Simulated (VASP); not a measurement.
# PtS2 in VASP: single point with PBEsol+D3(BJ)

Aim: the single point of PtS2 with PBEsol+D3(BJ).

All numbers are computed with VASP 6.6.1; they aren't measurements. Logs are shortened: lines on timing, memory, paths and dates and some standing lists are left out, and cuts for length are marked.

## Step 1: The cell of the first run

The cell holds a sheet with vacuum, 3 atoms: a = 3.510 Å, b = 3.510 Å, c = 28.720 Å, α = 90.00°, β = 90.00°, γ = 120.00°.

## Step 2: Single point, PBEsol+D3(BJ)

Input file INCAR:

```
PREC     = Accurate       # precision mode
ENCUT    = 400            # plane-wave cutoff, eV
EDIFF    = 1E-6           # SCF threshold, eV
ISMEAR   = 0              # smearing method
SIGMA    = 0.03           # smearing width, eV
LREAL    = F              # projectors in reciprocal space
LASPH    = T              # aspherical terms in the spheres
NELM     = 120            # most SCF steps
ALGO     = Normal         # electronic algorithm
ISIF     = 2              # what is computed and relaxed
LWAVE    = F              # write WAVECAR
LCHARG   = T              # write CHGCAR
LDIPOL   = T            
IDIPOL   = 3            
DIPOL    = 0.5 0.5 0.287
GGA      = PS             # functional
IVDW     = 12             # dispersion correction
LELF     = T              # ELF
LVHAR    = T            
LVACPOTAV= T            
NBANDS   = 18             # bands
GGA_COMPAT= F            
NELMDL   = -8
```

Input file KPOINTS:

```
Automatic mesh
0
Gamma
  12 12 1
```

Input file POSCAR:

```
PtS2
1.0
    3.5095888797      0.0000000000      0.0000000000
   -1.7547944398      3.0393931266      0.0000000000
    0.0000000000      0.0000000000     28.7200000024
S Pt
2 1
Direct
    0.3333333333      0.6666666667      0.2437410186
    0.6666666667      0.3333333333      0.3293787586
    0.0000000000      0.0000000000      0.2865598886
```

Potentials or basis: VASP PAW PBE potentials, release 64 (S, Pt).

Command:

```
$ cat potpaw_PBE.64/S/POTCAR potpaw_PBE.64/Pt/POTCAR > POTCAR
$ mpirun -np 1 vasp_std > vasp.out
```

OUTCAR:

```text
PREC = Accurate
   ENCUT = 400
   EDIFF = 1E-6
   ISMEAR = 0
   LREAL = F
   LASPH = T
   NELM = 120
   ISIF = 2
   GGA = PS
   IVDW = 12
   NELMDL = -8
 IVDW          = 12

 ion  position               nearest neighbor table
   1  0.333  0.667  0.244-   3 2.37   3 2.37   3 2.37
   2  0.667  0.333  0.329-   3 2.37   3 2.37   3 2.37
   3  0.000  0.000  0.287-   2 2.37   1 2.37   2 2.37   1 2.37   2 2.37   1 2.37

  LATTYP: Found a hexagonal cell.
 ALAT       =     3.5095888797
 C/A-ratio  =     8.1832946783

  Lattice vectors:

 A1 = (   3.5095888797,   0.0000000000,   0.0000000000)
 A2 = (  -1.7547944398,   3.0393931266,   0.0000000000)
 A3 = (   0.0000000000,   0.0000000000,  28.7200000024)

Analysis of symmetry for initial positions (statically):
=====================================================================
 Subroutine PRICEL returns:
 Original cell was already a primitive cell.

 Routine SETGRP: Setting up the symmetry group for a
 hexagonal supercell.

 Subroutine GETGRP returns: Found 12 space group operations
 (whereof  6 operations were pure point group operations)
 out of a pool of 24 trial point group operations.

The static configuration has the point symmetry C_3v.
 The point group associated with its full space group is D_3d.

Analysis of symmetry for dynamics (positions and initial velocities):
=====================================================================
 Subroutine PRICEL returns:
 Original cell was already a primitive cell.

 Routine SETGRP: Setting up the symmetry group for a
 hexagonal supercell.

 Subroutine GETGRP returns: Found 12 space group operations
 (whereof  6 operations were pure point group operations)
 out of a pool of 24 trial point group operations.

The dynamic configuration has the point symmetry C_3v.
 The point group associated with its full space group is D_3d.

 Subroutine INISYM returns: Found 12 space group operations
 (whereof  6 operations are pure point group operations),
 and found     1 'primitive' translations

----------------------------------------------------------------------------------------

                                     Primitive cell

  volume of cell :     306.3568

  direct lattice vectors                    reciprocal lattice vectors
     3.509588880  0.000000000  0.000000000     0.284933659  0.164506525  0.000000000
    -1.754794440  3.039393127  0.000000000     0.000000000  0.329013049  0.000000000
     0.000000000  0.000000000 28.720000002     0.000000000  0.000000000  0.034818942

  length of vectors
     3.509588880  3.509588880 28.720000002     0.329013049  0.329013049  0.034818942

  position of ions in fractional coordinates (direct lattice)
     0.333333333  0.666666667  0.243741019
     0.666666667  0.333333333  0.329378759
     0.000000000  0.000000000  0.286559889

  ion indices of the primitive-cell ions
   primitive index   ion index
                 1           1
                 2           2
                 3           3

----------------------------------------------------------------------------------------

 KPOINTS: Automatic mesh

Automatic generation of k-mesh.
 Grid dimensions read from file:
 generate k-points for:   12   12    1

 Generating k-lattice:

  Cartesian coordinates                     Fractional coordinates (reciprocal lattice)
     0.023744472  0.013708877  0.000000000     0.083333333 -0.000000000  0.000000000
     0.000000000  0.027417754  0.000000000     0.000000000  0.083333333  0.000000000
     0.000000000  0.000000000  0.034818942     0.000000000  0.000000000  1.000000000

  Length of vectors
     0.027417754  0.027417754  0.034818942

  Shift w.r.t. Gamma in fractional coordinates (k-lattice)
     0.000000000  0.000000000  0.000000000

 Subroutine IBZKPT returns following result:
 ===========================================

 Found     19 irreducible k-points:

 Following reciprocal coordinates:
            Coordinates               Weight
  0.000000  0.000000  0.000000      1.000000
  0.083333  0.000000  0.000000      6.000000
  0.166667  0.000000  0.000000      6.000000
  0.250000  0.000000  0.000000      6.000000
  0.333333  0.000000  0.000000      6.000000
  0.416667  0.000000  0.000000      6.000000
[... 11 lines left out ...]
  0.333333  0.250000  0.000000     12.000000
  0.333333  0.333333  0.000000      2.000000
   k-points           NKPTS =     19   k-points in BZ     NKDIM =     19   number of bands    NBANDS=     18
   number of dos      NEDOS =    301   number of ions     NIONS =      3
   total plane-waves  NPLWV = 110592
   dimension x,y,z NGX =    24 NGY =   24 NGZ =  192
   dimension x,y,z NGXF=    48 NGYF=   48 NGZF=  384
   ions per type =               2   1
   NGX,Y,Z   is equivalent  to a cutoff of  11.37, 11.37, 11.11 a.u.
   NGXF,Y,Z  is equivalent  to a cutoff of  22.74, 22.74, 22.23 a.u.
 SYSTEM =  unknown system
   PREC   = accura    normal or accurate (medium, high low for compatibility)
   ISTART =      0    job   : 0-new  1-cont  2-samecut
   ICHARG =      2    charge: 1-file 2-atom 10-const
   ISPIN  =      1    spin polarized calculation?
   LNONCOLLINEAR =      F non collinear calculations
   LSORBIT =      F    spin-orbit coupling
   LASPH  =      T    aspherical Exc in radial PAW
   ENCUT  =  400.0 eV  29.40 Ry    5.42 a.u.   5.72  5.72 46.84*2*pi/ulx,y,z
   NELM   =    120;   NELMIN=  2; NELMDL= -8     # of ELM steps
   EDIFF  = 0.1E-05   stopping-criterion for ELM
   LREAL  =      F    real-space projection
   EDIFFG = 0.1E-04   stopping-criterion for IOM
   NSW    =      0    number of steps for IOM
   IBRION =     -1    ionic relax: 0-MD 1-quasi-New 2-CG
   NFREE  =      0    steps in history (QN), initial steepest desc. (CG)
   ISIF   =      2    stress and relaxation
   ISYM   =      2    0-nonsym 1-usesym 2-fastsym
   POTIM  = 0.5000    time-step for ionic-motion
   TEBEG  =    0.0;   TEEND  =   0.0 temperature during run
   PSTRESS=    0.0 pullay stress
   NELECT =      22.0000    total number of electrons
   NUPDOWN=      -1.0000    fix difference up-down
   EMIN   =  10.00;   EMAX   =-10.00  energy-range for DOS
   EFERMI =   0.00;   METHOD = LEGACY
   ISMEAR =     0;   SIGMA  =   0.03  broadening in eV -4-tet -1-fermi 0-gaus
   EFERMI_NEDOS =   21; number of points for ismear=-14 and -15
   IALGO  =     38    algorithm
   IMIX   =      4    mixing-type and parameters
     AMIX     =   0.40;   BMIX     =  1.00
     AMIX_MAG =   1.60;   BMIX_MAG =  1.00
  volume/ion in A,a.u.               =     102.12       689.13
  Fermi-wavevector in a.u.,A,eV,Ry     =   0.680466  1.285895  6.299963  0.463034
  Thomas-Fermi vector in A             =   1.758965
   LORBIT       =      0    0 simple, 1 ext, 2 COOP (PROOUT), +10 PAW based schemes
   GGA     = PS    functional components
   LHFCALC =     F    Hartree Fock is set to
   AEXX    =    0.0000 exact exchange contribution
   IVDW    =    12    specifies the selected vdW correction
   LEPSILON=     F    determine dielectric tensor
   LRPA    =     F    only Hartree local field effects (RPA)
 non-spin polarized calculation
 Gauss-broadening in eV      SIGMA  =   0.03
  energy-cutoff  :      400.00
  volume of cell :      306.36
 maximum number of plane-waves:      5592
 NGX is ok and might be reduce to    24

 dipolmoment           0.000000      0.000000     -0.000000 electrons x Angstroem

 number of electron      21.9999999 magnetization

 dipolmoment           0.000000      0.000000      0.000000 electrons x Angstroem

 Free energy of the ion-electron system (eV)
  ---------------------------------------------------
  ext. energy  EPLUGINS =         0.00000000
  ---------------------------------------------------
  free energy    TOTEN  =       -16.93546175 eV

  energy without entropy =      -16.93546175  energy(sigma->0) =      -16.93546175

 E-fermi :  -4.0114     XC(G=0):  -2.3179

 val. band max:       -4.1573431236   @ k =   0.1667   0.1667   0.0000
 cond. band min:      -2.3211176835   @ k =   0.2500   0.0000   0.0000
 fundamental gap:      1.8362254401
 Fermi energy:        -4.0113938311

 k-point     1 :       0.0000    0.0000    0.0000
  band No.  band energies     occupation
      1     -18.4278      2.00000
      2     -16.0571      2.00000
      3      -9.9387      2.00000
      4      -9.9387      2.00000
      5      -9.6279      2.00000
      6      -7.1818      2.00000
[... 10 lines left out ...]
     17       2.2030      0.00000
     18       2.6252      0.00000

 k-point     2 :       0.0833    0.0000    0.0000
  band No.  band energies     occupation
      1     -18.3351      2.00000
      2     -16.0783      2.00000
      3      -9.9338      2.00000
      4      -9.8816      2.00000
      5      -9.5438      2.00000
      6      -7.3205      2.00000
[... 10 lines left out ...]
     17       2.3740      0.00000
     18       2.7610      0.00000

 k-point     3 :       0.1667    0.0000    0.0000
  band No.  band energies     occupation
      1     -18.0681      2.00000
      2     -16.1363      2.00000
      3      -9.8996      2.00000
      4      -9.7295      2.00000
      5      -9.3037      2.00000
      6      -7.7745      2.00000
[... 10 lines left out ...]
     17       2.7941      0.00000
     18       3.0042      0.00000

 k-point     4 :       0.2500    0.0000    0.0000
  band No.  band energies     occupation
      1     -17.6638      2.00000
      2     -16.2147      2.00000
      3      -9.8329      2.00000
      4      -9.5438      2.00000
      5      -9.0064      2.00000
      6      -8.4054      2.00000
[... 10 lines left out ...]
     17       3.2552      0.00000
     18       3.5558      0.00000

 k-point     5 :       0.3333    0.0000    0.0000
  band No.  band energies     occupation
      1     -17.2012      2.00000
      2     -16.2835      2.00000
      3     -10.0229      2.00000
      4      -9.4110      2.00000
      5      -9.0434      2.00000
      6      -8.3241      2.00000
[... 10 lines left out ...]
     17       3.7161      0.00000
     18       4.0604      0.00000

 k-point     6 :       0.4167    0.0000    0.0000
  band No.  band energies     occupation
      1     -16.8312      2.00000
      2     -16.2982      2.00000
      3     -10.5592      2.00000
      4      -9.3624      2.00000
      5      -8.7524      2.00000
      6      -8.0638      2.00000
[... 202 lines left out ...]
 k-point    16 :       0.4167    0.1667    0.0000
  band No.  band energies     occupation
      1     -16.5653      2.00000
      2     -16.3050      2.00000
      3     -10.4905      2.00000
      4      -9.4957      2.00000
      5      -8.5290      2.00000
      6      -7.9290      2.00000
[... 10 lines left out ...]
     17       5.0289      0.00000
     18       5.2526      0.00000

 k-point    17 :       0.2500    0.2500    0.0000
  band No.  band energies     occupation
      1     -16.6531      2.00000
      2     -16.3606      2.00000
      3     -10.0011      2.00000
      4      -9.5326      2.00000
      5      -8.8952      2.00000
      6      -8.0457      2.00000
[... 10 lines left out ...]
     17       5.2581      0.00000
     18       5.3261      0.00000

 k-point    18 :       0.3333    0.2500    0.0000
  band No.  band energies     occupation
      1     -16.4536      2.00000
      2     -16.3533      2.00000
      3     -10.1069      2.00000
      4      -9.5526      2.00000
      5      -9.0437      2.00000
      6      -7.8347      2.00000
[... 10 lines left out ...]
     17       5.3277      0.00000
     18       5.7693      0.00000

 k-point    19 :       0.3333    0.3333    0.0000
  band No.  band energies     occupation
      1     -16.3655      2.00000
      2     -16.3655      2.00000
      3      -9.7403      2.00000
      4      -9.5744      2.00000
      5      -9.5744      2.00000
      6      -7.7331      2.00000
[... 10 lines left out ...]
     17       5.3285      0.00000
     18       5.4576      0.00000

------------------------ aborting loop because EDIFF is reached ----------------------------------------

 Edisp (eV)   -0.61859

 E8    (eV) :    -0.4017

  FORCE on cell =-STRESS in cart. coord.  units (eV):
  Direction    XX          YY          ZZ          XY          YZ          ZX
  --------------------------------------------------------------------------------------
  -------------------------------------------------------------------------------------
  Total      -0.12323    -0.12323    -0.08049    -0.00000     0.00000     0.00000
  in kB      -0.64446    -0.64446    -0.42097    -0.00000     0.00000     0.00000
  external pressure =       -0.57 kB  Pullay stress =        0.00 kB

 VOLUME and BASIS-vectors are now :
 -----------------------------------------------------------------------------
  energy-cutoff  :      400.00
  volume of cell :      306.36
      direct lattice vectors                 reciprocal lattice vectors
     3.509588880  0.000000000  0.000000000     0.284933659  0.164506525  0.000000000
    -1.754794440  3.039393127  0.000000000     0.000000000  0.329013049  0.000000000
     0.000000000  0.000000000 28.720000002     0.000000000  0.000000000  0.034818942

 POSITION                                       TOTAL-FORCE (eV/Angst)
 -----------------------------------------------------------------------------------
     -0.00000      2.02626      7.00024         0.000000      0.000000      0.022582
      1.75479      1.01313      9.45976        -0.000000      0.000000     -0.022582
      0.00000      0.00000      8.23000        -0.000000     -0.000000      0.000000
 -----------------------------------------------------------------------------------
    total drift:                               -0.000000     -0.000000      0.000024

  FREE ENERGIE OF THE ION-ELECTRON SYSTEM (eV)
  ---------------------------------------------------
  free  energy   TOTEN  =       -17.5540486339 eV

  energy  without entropy=      -17.5540486339  energy(sigma->0) =      -17.55404863

 vacuum level on the upper side and lower side of the slab         2.178         2.178
```

Run time: 3.3 min. Hardware: 1 thread of Intel Xeon 8481C, shared host; peak memory 0.35 GiB.

Results:

```yaml
Free_energy: -17.5540 eV
Largest_force: 0.023 eV/Å
Band_gap_on_the_k_mesh: 1.84 eV (least direct gap 2.00 eV)
Dispersion_energy_per_atom: -0.206 eV
```

Forces on the atoms (eV/Å):
```
S    0.000  0.000  0.023
S    0.000  0.000 -0.023
Pt   0.000  0.000  0.000
```

Levels at points of the mesh, in eV from the valence-band top:
| k point | band 8 | band 9 | band 10 | band 11 | band 12 | band 13 | band 14 | band 15 |
| --- | --- | --- | --- | --- | --- | --- | --- | --- |
| (0.00, 0.00, 0.00) | -0.84 | -0.75 | -0.23 | -0.23 | 3.36 | 3.36 | 5.53 | 5.74 |
| (0.50, 0.00, 0.00) | -2.20 | -2.05 | -1.74 | -1.50 | 3.00 | 3.12 | 5.55 | 6.66 |

Caveat: the PAW data sets were made with another functional, which shifts forces and pressure a little; spin-orbit coupling is left out, which moves the levels of the heavy elements.
